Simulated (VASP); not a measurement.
A run of VASP 6.6.1:

Contents of POSCAR:

```
AgCl
1.0
    0.0000000000      2.7350000000      2.7350000000
    2.7350000000      0.0000000000      2.7350000000
    2.7350000000      2.7350000000      0.0000000000
Ag Cl
1 1
Direct
    0.0000000000      0.0000000000      0.0000000000
    0.5000000000      0.5000000000      0.5000000000
```

File INCAR.step1:

```
SYSTEM = AgCl
PREC = Accurate
ENCUT = 520
EDIFF = 1E-5
ISMEAR = -1
SIGMA = 0.05
LREAL = .False.
LASPH = .True.
NELM = 80
ALGO = Normal
ISIF = 2
LWAVE = .True.
NBANDS = 16
GGA = PE
```

The input INCAR.step2:

```
SYSTEM = AgCl
PREC = Accurate
ENCUT = 520
EDIFF = 1E-7
ISMEAR = -1
SIGMA = 0.05
LREAL = .False.
LASPH = .True.
NELM = 80
ALGO = Normal
ISIF = 2
LWAVE = .False.
LCHARG = .True.
GGA = PE
LHFCALC = .True.
AEXX = 0.25
HFSCREEN = 0.6
PRECFOCK = Normal
LELF = .True.
LVHAR = .True.
NBANDS = 16
ISTART = 1
```

KPOINTS

```
Automatic mesh
0
Gamma
  4 4 4
  0 0 0
```

Potentials or basis: VASP PAW PBE potentials, release 64 (Ag, Cl).

Command:

```bash
$ cat potpaw_PBE.64/Ag/POTCAR potpaw_PBE.64/Cl/POTCAR > POTCAR
$ cp INCAR.step1 INCAR
$ mpirun -np 1 vasp_std > vasp.out
$ cp INCAR.step2 INCAR
$ mpirun -np 1 vasp_std > vasp.out
```

Hardware: 1 thread of Intel(R) Xeon(R) Platinum 8259CL CPU @ 2.50GHz (Skylake/Cascade Lake), with other jobs on the host.

Question: How long does it take, and how much memory?

Answer: Run time: 7 min on 1 thread of Intel(R) Xeon(R) Platinum 8259CL CPU @ 2.50GHz (Skylake/Cascade Lake), with other jobs on the host, peak memory 0.27 GiB. Counts: k points 8.
